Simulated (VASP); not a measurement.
Here is a VASP 6.6.1 calculation.

Contents of INCAR:

```
PREC = Accurate
ENCUT = 500
EDIFF = 1E-6
ISMEAR = 0
SIGMA = 0.02
LREAL = False
LASPH = True
NELM = 120
ALGO = Normal
ISIF = 2
LWAVE = False
LCHARG = True
GGA = PS
LELF = True
LVHAR = True
NBANDS = 16
GGA_COMPAT = False
```

File KPOINTS:

```
regular mesh
0
Gamma
  10 10 10
```

File POSCAR:

```
InAs
1.0
    0.0000000000      2.9401628143      2.9401628143
    2.9401628143      0.0000000000      2.9401628143
    2.9401628143      2.9401628143      0.0000000000
In As
1 1
Direct
    0.0000000000      0.0000000000      0.0000000000
    0.2500000000      0.2500000000      0.2500000000
```

Potentials or basis: VASP PAW PBE potentials, release 64 (In_d, As).

Run with:

```sh
$ cat potpaw_PBE.64/In_d/POTCAR potpaw_PBE.64/As/POTCAR > POTCAR
$ mpirun -np 1 vasp_std > vasp.out
```

Q: Predict the band gap on the k mesh.

A: 0.14 eV.

Q: What does it give for the pressure?

A: 7.5 GPa.

Caveat: the cell stands under pressure; semilocal functionals underestimate gaps, and a narrow one can read as zero; the PAW data sets were made with another functional, which shifts forces and pressure a little; spin-orbit coupling is left out, which moves the levels of the heavy elements.

Cost: the PBEsol single point behind this (2 atoms in its input) took 31 s of wall time on one MPI rank of Intel Xeon 8481C. The host was shared with other jobs, which can slow a run.
